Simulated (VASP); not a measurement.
# Si2W3 (Cm) in VASP: single point with PBE

Aim: the single point of Si2W3 with PBE.

Everything below comes from runs of VASP 6.6.1. Logs are shortened: lines on timing, memory, paths and dates and some standing lists are left out, and cuts for length are marked.

**1. The cell of the first run**

It takes space group Cm (No. 8, monoclinic). Conventional cell: a = 9.376 Å, b = 9.376 Å, c = 3.312 Å, α = 90.00°, β = 90.00°, γ = 90.00°. Within 3.4 Å of Si (site symmetry m) lie 8 W at 2.43 to 2.68 Å and 3 Si at 2.52 to 3.31 Å. Si (site symmetry m) has 3 Si at 2.52 to 3.31 Å and 8 W at 2.55 to 2.58 Å within 3.4 Å. Within 3.4 Å of Si (site symmetry 1) lie 3 Si at 2.52 to 3.31 Å and 8 W at 2.55 to 2.58 Å. Within 3.4 Å of W (site symmetry 1) lie 4 Si at 2.58 to 2.59 Å and 10 W at 2.99 to 3.31 Å. Within 3.6 Å of W (site symmetry m) lie 6 Si at 2.55 to 2.56 Å and 11 W at 2.99 to 3.53 Å. Within 3.6 Å of W (site symmetry m) lie 6 Si at 2.43 to 2.67 Å and 11 W at 2.99 to 3.53 Å. Within 3.6 Å of W (site symmetry 1) lie 6 Si at 2.45 to 2.68 Å and 11 W at 2.99 to 3.53 Å.

**2. Single point, PBE (atom 1 (Si) moved -0.180 Å towards its neighbour atom 1 (Si) at 3.312 Å)**

INCAR

```
ALGO = Fast ; EDIFF = 1E-7
ENCUT = 520 ; GGA = PE
ISIF = 2 ; ISMEAR = 0
LASPH = T ; LCHARG = F
LREAL = F ; LWAVE = F
NBANDS = 61 ; NELM = 100
PREC = Accurate ; SIGMA = 0.15
```

KPOINTS

```
k-points
0
Gamma
  6 6 12
```

POSCAR

```
Si2W3
1.0
    6.6300342967      0.0000000000      0.0000000000
    0.0000000000      6.6300342967      0.0000000000
    0.0000000000      0.0000000000      3.3123213826
Si W
4 6
Direct
    0.1342329886      0.6342329886      0.0543425529
    0.8657670114      0.3657670114      0.0000000000
    0.6342329886      0.8657670114      0.0000000000
    0.3657670114      0.1342329886      0.0000000000
    0.5000000000      0.5000000000      0.0000000000
    0.0000000000      0.0000000000      0.0000000000
    0.6595119696      0.1595119696      0.5000000000
    0.3404880304      0.8404880304      0.5000000000
    0.1595119696      0.3404880304      0.5000000000
    0.8404880304      0.6595119696      0.5000000000
```

Potentials or basis: VASP PAW PBE potentials, release 64 (Si, W_sv).

Launch:

```sh
cat potpaw_PBE.64/Si/POTCAR potpaw_PBE.64/W_sv/POTCAR > POTCAR
mpirun -np 1 vasp_std > vasp.out
```

OUTCAR:

```text
EDIFF = 1E-7
   ENCUT = 520
   GGA = PE
   ISIF = 2
   ISMEAR = 0
   LASPH = T
   LREAL = F
   NELM = 100
   PREC = Accurate

 ion  position               nearest neighbor table
   1  0.134  0.634  0.054-   8 2.43   9 2.45  10 2.45   2 2.52   6 2.59   5 2.59   8 2.67   9 2.68
                            10 2.68
   2  0.866  0.366  0.000-   1 2.52   7 2.55   7 2.55  10 2.56   9 2.56   9 2.56  10 2.56   5 2.58
                             6 2.58
   3  0.634  0.866  0.000-   4 2.52  10 2.55  10 2.55   7 2.56   7 2.56   8 2.56   8 2.56   5 2.58
                             6 2.58
   4  0.366  0.134  0.000-   3 2.52   9 2.55   9 2.55   7 2.56   7 2.56   8 2.56   8 2.56   5 2.58
                             6 2.58
   5  0.500  0.500  0.000-   2 2.58   3 2.58   4 2.58   1 2.59   7 2.99   8 2.99   9 2.99  10 2.99
                             7 2.99   8 2.99   9 2.99  10 2.99
   6  0.000  0.000  0.000-   2 2.58   3 2.58   4 2.58   1 2.59   7 2.99   8 2.99   9 2.99  10 2.99
                             7 2.99   8 2.99   9 2.99  10 2.99
   7  0.660  0.160  0.500-   2 2.55   2 2.55   4 2.56   3 2.56   3 2.56   4 2.56   8 2.99   5 2.99
                             6 2.99   5 2.99   6 2.99
   8  0.340  0.840  0.500-   1 2.43   3 2.56   4 2.56   3 2.56   4 2.56   1 2.67   7 2.99   6 2.99
                             5 2.99   5 2.99   6 2.99
   9  0.160  0.340  0.500-   1 2.45   4 2.55   4 2.55   2 2.56   2 2.56   1 2.68  10 2.99   6 2.99
                             5 2.99   5 2.99   6 2.99
  10  0.840  0.660  0.500-   1 2.45   3 2.55   3 2.55   2 2.56   2 2.56   1 2.68   9 2.99   6 2.99
                             5 2.99   5 2.99   6 2.99

  LATTYP: Found a simple tetragonal cell.
 ALAT       =     6.6300342967
 C/A-ratio  =     0.4995934009

  Lattice vectors:

 A1 = (   6.6300342967,   0.0000000000,   0.0000000000)
 A2 = (   0.0000000000,   6.6300342967,   0.0000000000)
 A3 = (   0.0000000000,   0.0000000000,   3.3123213826)

Analysis of symmetry for initial positions (statically):
=====================================================================
 Subroutine PRICEL returns:
 Original cell was already a primitive cell.

 Routine SETGRP: Setting up the symmetry group for a
 simple tetragonal supercell.

 Subroutine GETGRP returns: Found  2 space group operations
 (whereof  1 operations were pure point group operations)
 out of a pool of 16 trial point group operations.

The static configuration has the point symmetry C_1 .
 The point group associated with its full space group is C_1h.

Analysis of symmetry for dynamics (positions and initial velocities):
=====================================================================
 Subroutine PRICEL returns:
 Original cell was already a primitive cell.

 Routine SETGRP: Setting up the symmetry group for a
 simple tetragonal supercell.

 Subroutine GETGRP returns: Found  2 space group operations
 (whereof  1 operations were pure point group operations)
 out of a pool of 16 trial point group operations.

The dynamic configuration has the point symmetry C_1 .
 The point group associated with its full space group is C_1h.

 Subroutine INISYM returns: Found  2 space group operations
 (whereof  1 operations are pure point group operations),
 and found     1 'primitive' translations

----------------------------------------------------------------------------------------

                                     Primitive cell

  volume of cell :     145.6009

  direct lattice vectors                    reciprocal lattice vectors
     6.630034297  0.000000000  0.000000000     0.150828782  0.000000000  0.000000000
     0.000000000  6.630034297  0.000000000     0.000000000  0.150828782  0.000000000
     0.000000000  0.000000000  3.312321383     0.000000000  0.000000000  0.301903072

  length of vectors
     6.630034297  6.630034297  3.312321383     0.150828782  0.150828782  0.301903072

  position of ions in fractional coordinates (direct lattice)
     0.134232989  0.634232989  0.054342553
     0.865767011  0.365767011  0.000000000
     0.634232989  0.865767011  0.000000000
     0.365767011  0.134232989  0.000000000
     0.500000000  0.500000000  0.000000000
     0.000000000  0.000000000  0.000000000
     0.659511970  0.159511970  0.500000000
     0.340488030  0.840488030  0.500000000
     0.159511970  0.340488030  0.500000000
     0.840488030  0.659511970  0.500000000

  ion indices of the primitive-cell ions
   primitive index   ion index
                 1           1
                 2           2
                 3           3
                 4           4
                 5           5
                 6           6
                 7           7
                 8           8
                 9           9
                10          10

----------------------------------------------------------------------------------------

 KPOINTS: k-points

Automatic generation of k-mesh.
 Grid dimensions read from file:
 generate k-points for:    6    6   12

 Generating k-lattice:

  Cartesian coordinates                     Fractional coordinates (reciprocal lattice)
     0.025138130  0.000000000  0.000000000     0.166666667  0.000000000  0.000000000
     0.000000000  0.025138130  0.000000000     0.000000000  0.166666667  0.000000000
     0.000000000  0.000000000  0.025158589     0.000000000  0.000000000  0.083333333

  Length of vectors
     0.025138130  0.025138130  0.025158589

  Shift w.r.t. Gamma in fractional coordinates (k-lattice)
     0.000000000  0.000000000  0.000000000

 Subroutine IBZKPT returns following result:
 ===========================================

 Found    131 irreducible k-points:

 Following reciprocal coordinates:
            Coordinates               Weight
  0.000000  0.000000  0.000000      1.000000
  0.166667  0.000000  0.000000      4.000000
  0.333333  0.000000  0.000000      4.000000
  0.500000  0.000000  0.000000      2.000000
  0.166667  0.166667  0.000000      2.000000
 -0.166667  0.166667  0.000000      2.000000
[... 16 lines left out ...]
  0.333333  0.166667  0.083333      4.000000
 -0.166667  0.333333  0.083333      4.000000
 [... further k-points ...]
   k-points           NKPTS =    131   k-points in BZ     NKDIM =    131   number of bands    NBANDS=     61
   number of dos      NEDOS =    301   number of ions     NIONS =     10
   total plane-waves  NPLWV =  70000
   dimension x,y,z NGX =    50 NGY =   50 NGZ =   28
   dimension x,y,z NGXF=   100 NGYF=  100 NGZF=   56
   ions per type =               4   6
   NGX,Y,Z   is equivalent  to a cutoff of  12.54, 12.54, 14.05 a.u.
   NGXF,Y,Z  is equivalent  to a cutoff of  25.07, 25.07, 28.11 a.u.
 SYSTEM =  unknown system
   PREC   = accura    normal or accurate (medium, high low for compatibility)
   ISTART =      0    job   : 0-new  1-cont  2-samecut
   ICHARG =      2    charge: 1-file 2-atom 10-const
   ISPIN  =      1    spin polarized calculation?
   LNONCOLLINEAR =      F non collinear calculations
   LSORBIT =      F    spin-orbit coupling
   LASPH  =      T    aspherical Exc in radial PAW
   ENCUT  =  520.0 eV  38.22 Ry    6.18 a.u.  12.33 12.33  6.16*2*pi/ulx,y,z
   NELM   =    100;   NELMIN=  2; NELMDL= -5     # of ELM steps
   EDIFF  = 0.1E-06   stopping-criterion for ELM
   LREAL  =      F    real-space projection
   EDIFFG = 0.1E-05   stopping-criterion for IOM
   NSW    =      0    number of steps for IOM
   IBRION =     -1    ionic relax: 0-MD 1-quasi-New 2-CG
   NFREE  =      0    steps in history (QN), initial steepest desc. (CG)
   ISIF   =      2    stress and relaxation
   ISYM   =      2    0-nonsym 1-usesym 2-fastsym
   POTIM  = 0.5000    time-step for ionic-motion
   TEBEG  =    0.0;   TEEND  =   0.0 temperature during run
   PSTRESS=    0.0 pullay stress
   NELECT =     100.0000    total number of electrons
   NUPDOWN=      -1.0000    fix difference up-down
   EMIN   =  10.00;   EMAX   =-10.00  energy-range for DOS
   EFERMI =   0.00;   METHOD = LEGACY
   ISMEAR =     0;   SIGMA  =   0.15  broadening in eV -4-tet -1-fermi 0-gaus
   EFERMI_NEDOS =   21; number of points for ismear=-14 and -15
   IALGO  =     68    algorithm
   IMIX   =      4    mixing-type and parameters
     AMIX     =   0.40;   BMIX     =  1.00
     AMIX_MAG =   1.60;   BMIX_MAG =  1.00
  volume/ion in A,a.u.               =      14.56        98.26
  Fermi-wavevector in a.u.,A,eV,Ry     =   1.444398  2.729516 28.385632  2.086285
  Thomas-Fermi vector in A             =   2.562697
   LORBIT       =      0    0 simple, 1 ext, 2 COOP (PROOUT), +10 PAW based schemes
   GGA     = PE    functional components
   LHFCALC =     F    Hartree Fock is set to
   AEXX    =    0.0000 exact exchange contribution
   IVDW    =     0    specifies the selected vdW correction
   LEPSILON=     F    determine dielectric tensor
   LRPA    =     F    only Hartree local field effects (RPA)
 non-spin polarized calculation
 RMM-DIIS sequential band-by-band and
 Gauss-broadening in eV      SIGMA  =   0.15
  energy-cutoff  :      520.00
  volume of cell :      145.60
 maximum number of plane-waves:      3945
 NGX is ok and might be reduce to    50

 number of electron     100.0000000 magnetization

 number of electron      99.9999980 magnetization

 Free energy of the ion-electron system (eV)
  ---------------------------------------------------
  ext. energy  EPLUGINS =         0.00000000
  ---------------------------------------------------
  free energy    TOTEN  =       -99.09537129 eV

  energy without entropy =      -99.03020317  energy(sigma->0) =      -99.06278723

 E-fermi :  11.7190     XC(G=0): -12.9437

 val. band max:       11.7148545259   @ k =   0.1667   0.0000   0.1667
 cond. band min:      11.7221977162   @ k =   0.0000   0.0000   0.2500
 fundamental gap:      0.0073431903
 Fermi energy:        11.7190489685

 k-point     1 :       0.0000    0.0000    0.0000
  band No.  band energies     occupation
      1     -62.6460      2.00000
      2     -62.6375      2.00000
      3     -62.6270      2.00000
      4     -62.6236      2.00000
      5     -62.3701      2.00000
      6     -62.3675      2.00000
[... 1525 lines left out ...]
     60      13.5540      0.00000
     61      13.9021      0.00000

 [... further k-points ...]

------------------------ aborting loop because EDIFF is reached ----------------------------------------

  FORCE on cell =-STRESS in cart. coord.  units (eV):
  Direction    XX          YY          ZZ          XY          YZ          ZX
  --------------------------------------------------------------------------------------
  -------------------------------------------------------------------------------------
  Total        0.8026115      0.8026115      0.5781110      0.1950402      0.0204707      0.0204707
  in kB        8.8318551      8.8318551      6.3614749      2.1462029      0.2252572      0.2252571
  external PRESSURE =       8.0083951 kB  Pullay stress =       0.0000000 kB

 VOLUME and BASIS-vectors are now :
 -----------------------------------------------------------------------------
  energy-cutoff  :      520.00
  volume of cell :      145.60
      direct lattice vectors                 reciprocal lattice vectors
     6.630034297  0.000000000  0.000000000     0.150828782  0.000000000  0.000000000
     0.000000000  6.630034297  0.000000000     0.000000000  0.150828782  0.000000000
     0.000000000  0.000000000  3.312321383     0.000000000  0.000000000  0.301903072

 POSITION                                       TOTAL-FORCE (eV/Angst)
 -----------------------------------------------------------------------------------
      0.88997      4.20499      0.18000         0.074546      0.074546     -2.251588
      5.74006      2.42505      0.00000         0.005482      0.005482     -0.051568
      4.20499      5.74006      0.00000         0.010824     -0.010553      0.083869
      2.42505      0.88997      0.00000        -0.010553      0.010824      0.083869
      3.31502      3.31502      0.00000        -0.031860      0.008726      0.032479
      0.00000      0.00000      0.00000         0.008726     -0.031860      0.032479
      4.37259      1.05757      1.65616         0.021291      0.021291     -0.033739
      2.25745      5.57246      1.65616         0.173695      0.173695      0.792534
      1.05757      2.25745      1.65616         0.026370     -0.278521      0.655833
      5.57246      4.37259      1.65616        -0.278521      0.026370      0.655833
 -----------------------------------------------------------------------------------
    total drift:                                0.000002      0.000002     -0.000169

  FREE ENERGIE OF THE ION-ELECTRON SYSTEM (eV)
  ---------------------------------------------------
  free  energy   TOTEN  =       -99.0953712902 eV

  energy  without entropy=      -99.0302031748  energy(sigma->0) =      -99.06278723
```

Run time: 24 min. Hardware: 1 thread of AMD EPYC 9755, shared host; peak memory 0.79 GiB.

What came out:

```yaml
Free_energy: -99.0954 eV
Pressure: 0.8 GPa
Largest_force: 2.254 eV/Å
Band_gap_on_the_k_mesh: zero (bands 50 and 51 overlap by 1.66 eV)
```

Forces on the atoms (eV/Å):
```
Si   0.075  0.075 -2.252
Si   0.005  0.005 -0.052
Si   0.011 -0.011  0.084
Si  -0.011  0.011  0.084
W   -0.032  0.009  0.032
W    0.009 -0.032  0.032
W    0.021  0.021 -0.034
W    0.174  0.174  0.793
W    0.026 -0.279  0.656
W   -0.279  0.026  0.656
```

Stress tensor (GPa, compression positive):
```
0.88 0.21 0.02
0.21 0.88 0.02
0.02 0.02 0.64
```

Levels at points of the mesh, in eV from the Fermi level:
```
           k point  band 46  band 47  band 48  band 49  band 50  band 51  band 52  band 53  band 54  band 55
(0.00, 0.00, 0.00)    -1.12    -0.86    -0.85    -0.57    -0.13    -0.12     0.11     0.76     0.81     0.83
(0.50, 0.00, 0.00)    -1.56    -1.01    -0.97    -0.76    -0.74    -0.67    -0.62     0.51     0.53     0.89
(0.50, 0.50, 0.00)    -2.16    -1.40    -1.39    -0.19    -0.09    -0.03    -0.01     0.02     0.11     0.20
(0.00, 0.00, 0.50)    -2.06    -2.04    -1.52    -1.44    -1.43     1.61     1.83     1.84     1.86     2.10
(0.50, 0.00, 0.50)    -2.06    -0.44    -0.43     0.04     0.05     0.59     0.61     1.71     1.72     2.05
(0.50, 0.50, 0.50)    -3.05    -0.22    -0.21     0.97     0.99     1.29     1.31     1.39     1.41     1.72
```

Caveat: the cell differs from its parent crystal (atom 1 (Si) moved -0.180 Å towards its neighbour atom 1 (Si) at 3.312 Å); spin-orbit coupling is left out, which moves the levels of the heavy elements; forces of over 1 eV/Å act on the atoms, so gaps and moduli don't describe the material at rest.
